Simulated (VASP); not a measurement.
# Cr in VASP: further runs, part 2 of 2

VASP 6.6.1. The steps go on from the part before.

### Step 3. Relaxation of volume and atoms at fixed shape, PBEsol

This run uses another cell than the first one, of 11.99 Å³/atom, 1.068 times its volume.

Input file INCAR:

```
SYSTEM = Cr
PREC     = Accurate       ! precision mode
ENCUT    = 600            ! plane-wave cutoff, eV
EDIFF    = 1E-7           ! SCF threshold, eV
ISMEAR   = 1              ! smearing method
SIGMA    = 0.1            ! smearing width, eV
LREAL    = .False.        ! projectors in reciprocal space
LASPH    = .True.         ! aspherical terms in the spheres
NELM     = 60             ! most SCF steps
ALGO     = Normal         ! electronic algorithm
ISIF     = 8              ! what is computed and relaxed
LWAVE    = .False.        ! write WAVECAR
LCHARG   = .False.        ! write CHGCAR
GGA      = PS             ! functional
IBRION   = 2              ! ionic algorithm
NSW      = 80             ! ionic steps
EDIFFG   = -0.01          ! ionic threshold
```

Input file KPOINTS:

```
regular mesh
0
Gamma
  18 18 18
  0 0 0
```

Input file POSCAR:

```
Cr
1.0
    2.8840000000      0.0000000000      0.0000000000
    0.0000000000      2.8840000000      0.0000000000
    0.0000000000      0.0000000000      2.8840000000
Cr
2
Direct
    0.0000000000      0.0000000000      0.0000000000
    0.5000000000      0.5000000000      0.5000000000
```

Potentials or basis: VASP PAW PBE potentials, release 64 (Cr_pv).

Run with:

```bash
$ cat potpaw_PBE.64/Cr_pv/POTCAR > POTCAR
$ mpirun -np 1 vasp_std > vasp.out
```

OUTCAR:

```text
SYSTEM = Cr
   PREC = Accurate
   ENCUT = 600
   EDIFF = 1E-7
   ISMEAR = 1
   LREAL = .False.
   LASPH = .True.
   NELM = 60
   ISIF = 8
   GGA = PS
   IBRION = 2
   NSW = 80
   EDIFFG = -0.01

 ion  position               nearest neighbor table
   1  0.000  0.000  0.000-   2 2.50   2 2.50   2 2.50   2 2.50   2 2.50   2 2.50   2 2.50   2 2.50

   2  0.500  0.500  0.500-   1 2.50   1 2.50   1 2.50   1 2.50   1 2.50   1 2.50   1 2.50   1 2.50

  LATTYP: Found a simple cubic cell.
 ALAT       =     2.8840000000

  Lattice vectors:

 A1 = (   2.8840000000,   0.0000000000,   0.0000000000)
 A2 = (   0.0000000000,   2.8840000000,   0.0000000000)
 A3 = (   0.0000000000,   0.0000000000,   2.8840000000)

Analysis of symmetry for initial positions (statically):
=====================================================================
 Subroutine PRICEL returns following result:

  LATTYP: Found a body centered cubic cell.
 ALAT       =     2.8840000000

  Lattice vectors:

 A1 = (   1.4420000000,   1.4420000000,  -1.4420000000)
 A2 = (  -1.4420000000,   1.4420000000,   1.4420000000)
 A3 = (   1.4420000000,  -1.4420000000,   1.4420000000)

   2 primitive cells build up your supercell.

 Routine SETGRP: Setting up the symmetry group for a
 simple cubic supercell.

 Subroutine GETGRP returns: Found 48 space group operations
 (whereof 48 operations were pure point group operations)
 out of a pool of 48 trial point group operations.

The static configuration has the point symmetry O_h .

Analysis of symmetry for dynamics (positions and initial velocities):
=====================================================================
 Subroutine PRICEL returns following result:

  LATTYP: Found a body centered cubic cell.
 ALAT       =     2.8840000000

  Lattice vectors:

 A1 = (   1.4420000000,   1.4420000000,  -1.4420000000)
 A2 = (  -1.4420000000,   1.4420000000,   1.4420000000)
 A3 = (   1.4420000000,  -1.4420000000,   1.4420000000)

   2 primitive cells build up your supercell.

 Routine SETGRP: Setting up the symmetry group for a
 simple cubic supercell.

 Subroutine GETGRP returns: Found 48 space group operations
 (whereof 48 operations were pure point group operations)
 out of a pool of 48 trial point group operations.

The dynamic configuration has the point symmetry O_h .

 Subroutine INISYM returns: Found 48 space group operations
 (whereof 48 operations are pure point group operations),
 and found     2 'primitive' translations

----------------------------------------------------------------------------------------

                                     Primitive cell

  volume of cell :      11.9938

  direct lattice vectors                    reciprocal lattice vectors
     1.442000000  1.442000000 -1.442000000     0.346740638  0.346740638  0.000000000
    -1.442000000  1.442000000  1.442000000    -0.000000000  0.346740638  0.346740638
     1.442000000 -1.442000000  1.442000000     0.346740638  0.000000000  0.346740638

  length of vectors
     2.497617265  2.497617265  2.497617265     0.490365313  0.490365313  0.490365313

  position of ions in fractional coordinates (direct lattice)
     0.000000000  0.000000000  0.000000000

[... 58 lines left out ...]
   number of dos      NEDOS =    301   number of ions     NIONS =      2
   total plane-waves  NPLWV =  13824
   dimension x,y,z NGX =    24 NGY =   24 NGZ =   24
   dimension x,y,z NGXF=    48 NGYF=   48 NGZF=   48
   ions per type =               2
   NGX,Y,Z   is equivalent  to a cutoff of  13.83, 13.83, 13.83 a.u.
   NGXF,Y,Z  is equivalent  to a cutoff of  27.67, 27.67, 27.67 a.u.
 SYSTEM =  Cr
   PREC   = accura    normal or accurate (medium, high low for compatibility)
   ISTART =      0    job   : 0-new  1-cont  2-samecut
   ICHARG =      2    charge: 1-file 2-atom 10-const
   ISPIN  =      1    spin polarized calculation?
   LNONCOLLINEAR =      F non collinear calculations
   LSORBIT =      F    spin-orbit coupling
   LASPH  =      T    aspherical Exc in radial PAW
   ENCUT  =  600.0 eV  44.10 Ry    6.64 a.u.   5.76  5.76  5.76*2*pi/ulx,y,z
   NELM   =     60;   NELMIN=  2; NELMDL= -5     # of ELM steps
   EDIFF  = 0.1E-06   stopping-criterion for ELM
   LREAL  =      F    real-space projection
   EDIFFG = -.1E-01   stopping-criterion for IOM
   NSW    =     80    number of steps for IOM
   IBRION =      2    ionic relax: 0-MD 1-quasi-New 2-CG
   NFREE  =      1    steps in history (QN), initial steepest desc. (CG)
   ISIF   =      8    stress and relaxation
   ISYM   =      2    0-nonsym 1-usesym 2-fastsym
   POTIM  = 0.5000    time-step for ionic-motion
   TEBEG  =    0.0;   TEEND  =   0.0 temperature during run
   PSTRESS=    0.0 pullay stress
   NELECT =      24.0000    total number of electrons
   NUPDOWN=      -1.0000    fix difference up-down
   EMIN   =  10.00;   EMAX   =-10.00  energy-range for DOS
   EFERMI =   0.00;   METHOD = LEGACY
   ISMEAR =     1;   SIGMA  =   0.10  broadening in eV -4-tet -1-fermi 0-gaus
   EFERMI_NEDOS =   21; number of points for ismear=-14 and -15
   IALGO  =     38    algorithm
   IMIX   =      4    mixing-type and parameters
     AMIX     =   0.40;   BMIX     =  1.00
     AMIX_MAG =   1.60;   BMIX_MAG =  1.00
  volume/ion in A,a.u.               =      11.99        80.94
  Fermi-wavevector in a.u.,A,eV,Ry     =   1.637382  3.094203 36.477485  2.681020
  Thomas-Fermi vector in A             =   2.728531
   LORBIT       =      0    0 simple, 1 ext, 2 COOP (PROOUT), +10 PAW based schemes
   GGA     = PS    functional components
   LHFCALC =     F    Hartree Fock is set to
   AEXX    =    0.0000 exact exchange contribution
   IVDW    =     0    specifies the selected vdW correction
   LEPSILON=     F    determine dielectric tensor
   LRPA    =     F    only Hartree local field effects (RPA)
 conjugate gradient relaxation of ions
 non-spin polarized calculation
 Methfessel and Paxton  Order N= 1 SIGMA  =   0.10
  energy-cutoff  :      600.00
  volume of cell :       23.99
 maximum number of plane-waves:       840
 NGX is ok and might be reduce to    24
   NGX = 11   NGY = 11   NGZ = 11

--------------------------------------- Ionic step        1  -------------------------------------------

 number of electron      23.9999980 magnetization

 Free energy of the ion-electron system (eV)
  ---------------------------------------------------
  ext. energy  EPLUGINS =         0.00000000
  ---------------------------------------------------
  free energy    TOTEN  =       -20.37920974 eV

  energy without entropy =      -20.37939824  energy(sigma->0) =      -20.37927257

------------------------ aborting loop because EDIFF is reached ----------------------------------------

  FORCE on cell =-STRESS in cart. coord.  units (eV):
  Direction    XX          YY          ZZ          XY          YZ          ZX
  --------------------------------------------------------------------------------------
  -------------------------------------------------------------------------------------
  Total       -2.7327729     -2.7327729     -2.7327729      0.0000000      0.0000000     -0.0000000
  in kB     -182.5275209   -182.5275209   -182.5275209      0.0000000      0.0000000     -0.0000000
  external PRESSURE =    -182.5275209 kB  Pullay stress =       0.0000000 kB
[... 95 lines left out ...]
--------------------------------------- Ionic step        4  -------------------------------------------

 number of electron      24.0000017 magnetization

 Free energy of the ion-electron system (eV)
  ---------------------------------------------------
  ext. energy  EPLUGINS =         0.00000000
  ---------------------------------------------------
  free energy    TOTEN  =       -20.48598770 eV

  energy without entropy =      -20.48610652  energy(sigma->0) =      -20.48602731

 E-fermi :  11.3916     XC(G=0): -14.0571

 val. band max:       11.3899352275   @ k =   0.5000   0.3889   0.0000
 cond. band min:      11.4006989893   @ k =   0.3333   0.0556   0.0000
 fundamental gap:      0.0107637618
 Fermi energy:        11.3916288606

 k-point     1 :       0.0000    0.0000    0.0000
  band No.  band energies     occupation
      1     -31.8677      2.00000
      2     -31.8677      2.00000
      3     -31.8677      2.00000
      4     -31.1550      2.00000
      5     -31.1550      2.00000
      6     -31.1550      2.00000
[... 433 lines left out ...]
      3     -31.5976      2.00000
      4     -31.5929      2.00000
      5     -31.3334      2.00000
      6     -31.2543      2.00000
[... 8 lines left out ...]
     15      11.8062     -0.00000
     16      13.0834     -0.00000

 [... further k-points ...]

------------------------ aborting loop because EDIFF is reached ----------------------------------------

  FORCE on cell =-STRESS in cart. coord.  units (eV):
  Direction    XX          YY          ZZ          XY          YZ          ZX
  --------------------------------------------------------------------------------------
  -------------------------------------------------------------------------------------
  Total       -0.0185550     -0.0185550     -0.0185550      0.0000000     -0.0000000     -0.0000000
  in kB       -1.3364216     -1.3364216     -1.3364216      0.0000000     -0.0000000     -0.0000000
  external PRESSURE =      -1.3364216 kB  Pullay stress =       0.0000000 kB
[... 17 lines left out ...]
  FREE ENERGIE OF THE ION-ELECTRON SYSTEM (eV)
  ---------------------------------------------------
  free  energy   TOTEN  =       -20.4859876975 eV

  energy  without entropy=      -20.4861065228  energy(sigma->0) =      -20.48602731

 reached required accuracy - stopping structural energy minimisation
```

It took 5.4 min on 1 thread of AMD EPYC 7R43 (Zen 3), shared host; peak memory 0.18 GiB.

Results:

| Quantity | Value |
| --- | --- |
| Free energy | -20.4860 eV |
| Relaxed volume | 11.12 Å³/atom |
| Relaxed cell | a = 2.812 Å, b = 2.812 Å, c = 2.812 Å, α = 90.00°, β = 90.00°, γ = 90.00° |
| Space group after relaxing (to 0.05 Å) | Im-3m (No. 229) |
| Energy gained by relaxing | 53.4 meV/atom |
| Ionic steps | 4 |
| Pressure after relaxing | -0.1 GPa |
| Band gap on the k mesh | zero (band 12 reaches 12.56 eV, above the bottom of band 13 at 10.95 eV) |

Step by step:
```tsv
step	energy change (eV)	largest force (eV/Å)	pressure (GPa)	volume (Å³)
1	0.0000	0.0000	-18.25	23.99
2	0.2525	0.0000	47.97	19.55
3	-0.1066	0.0000	-0.85	22.30
4	-0.1068	0.0000	-0.13	22.24
```

Final structure:
```yaml
crystal:
  lattice:
    - [2.81239, 0.00000, 0.00000]
    - [0.00000, 2.81239, 0.00000]
    - [0.00000, 0.00000, 2.81239]
  atoms:
    - { symbol: Cr, position: [0.00000, 0.00000, 0.00000] }
    - { symbol: Cr, position: [0.50000, 0.50000, 0.50000] }
```

Levels at points of the mesh, in eV from the Fermi level:
```
           k point  band 9  band 10  band 11  band 12  band 13  band 14  band 15  band 16
(0.00, 0.00, 0.00)   -4.61    -0.98    -0.98    -0.98     1.15     1.15     2.58     2.58
(0.50, 0.00, 0.00)   -1.98    -1.98    -0.44    -0.44    -0.44    -0.44     0.70     0.70
(0.50, 0.50, 0.00)   -2.62    -2.62     1.17     1.17     1.19     1.19     1.52     1.52
(0.50, 0.50, 0.50)   -2.45    -2.45    -2.45    -2.45     1.58     1.58     1.58     1.58
```

Caveat: the PAW data sets were made with another functional, which shifts forces and pressure a little; the run has no spin polarisation. Spin polarisation is off, so any magnetic state and its effect on volume and gap are missing.
